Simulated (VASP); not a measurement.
Write the native input for VASP 6.6.1 that does the following.

- Task: single point
- Functional: PBE
- Potentials or basis: VASP PAW PBE potentials, release 64 (Mg, Se)
- Cutoff: 600 eV
- k mesh: 8 × 8 × 8
- Occupations: fermi-dirac, width 0.05 eV
- Spin: no spin polarisation
- Dipole correction: no
- Further INCAR settings: ALGO = Normal; EDIFF = 1e-06; NBANDS = 11

The structure of MgSe lies in POSCAR:

```
MgSe
1.0
    3.4248384974      0.0000000000      0.0000000000
    0.0000000000      3.4248384974      0.0000000000
    0.0000000000      0.0000000000      3.4248384974
Mg Se
1 1
Direct
    0.0000000000      0.0000000000      0.0000000000
    0.5000000000      0.5000000000      0.5000000000
```

The input as run:

INCAR

```
PREC = Accurate
ENCUT = 600
EDIFF = 1E-6
ISMEAR = -1
SIGMA = 0.05
LREAL = False
LASPH = True
NELM = 120
ALGO = Normal
ISIF = 2
LWAVE = False
LCHARG = False
GGA = PE
NBANDS = 11
GGA_COMPAT = False
```

KPOINTS

```
regular mesh
0
Gamma
  8 8 8
```

Potentials or basis: VASP PAW PBE potentials, release 64 (Mg, Se).

The run is started by

```sh
$ cat potpaw_PBE.64/Mg/POTCAR potpaw_PBE.64/Se/POTCAR > POTCAR
$ mpirun -np 1 vasp_std > vasp.out
```

It gave:

- Pressure: 1.0 GPa
- Band gap on the k mesh: zero (band 4 reaches 4.72 eV, above the bottom of band 5 at 4.14 eV)

Run time: 28 s on 1 thread of Intel Xeon 8259CL, on a shared host, peak memory 0.17 GiB.
